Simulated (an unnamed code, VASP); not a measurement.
**Two plane-wave programs on AlRu**

```
CELL_PARAMETERS angstrom
3.00408 0.00000 0.00000
0.00000 3.00408 0.00000
0.00000 0.00000 3.00408
ATOMIC_POSITIONS crystal
Al 0.94704 0.94704 0.85020
Ru 0.50000 0.50000 0.50000
```

Alike in both runs: task single point; functional PBE; k mesh 20 × 20 × 20; occupations gaussian, width 0.15 eV; no spin polarisation.

|  | VASP | unnamed code |
| --- | --- | --- |
| version | VASP 6.6.1 | unnamed code |
| potentials or method | VASP PAW PBE potentials, release 64 (Al, Ru_pv) | scalar-relativistic, plane waves, PAW |
| plane-wave cutoff (eV) | 520 | 420 |
| valence electrons in the cell | 17 | 19 |

|  | VASP | unnamed code | unnamed code less VASP |
| --- | --- | --- | --- |
| gap on the k mesh at the Fermi level (eV) | none | none | - |
| pressure (GPa) | 18.9 | 18.8 | -0.08 |
| traceless stress, the component that is largest in VASP (GPa) | 11.17 | 11.07 | -0.100 |
| rms of the force components (eV/Å) | 2.745 | 2.726 | -0.0184 |

Atom by atom the forces differ by 0.019 eV/Å (rms over components). A gap of «none» marks a metal or a gap that the smearing closes. The functional is the same, so the differences come from potentials, cutoffs and numerics. VASP's potentials hold 17 valence electrons a cell and the unnamed code's 19, so a difference there can come from the potentials and not from the codes.

Run times:

- unnamed code: 91 s of wall time on 2 threads of an Intel Xeon at 2.5 GHz (Skylake/Cascade Lake), started by `dft run input.yaml --threads 2 --pin off --max-ram 5120MiB --backend cpu --events-out ev --progress --plain --runs-dir out`.

Each run was timed once on a host shared with other jobs, which can slow it. A time includes anything else that the run computed. The unnamed code was a development build. These times show the scale of the cost.
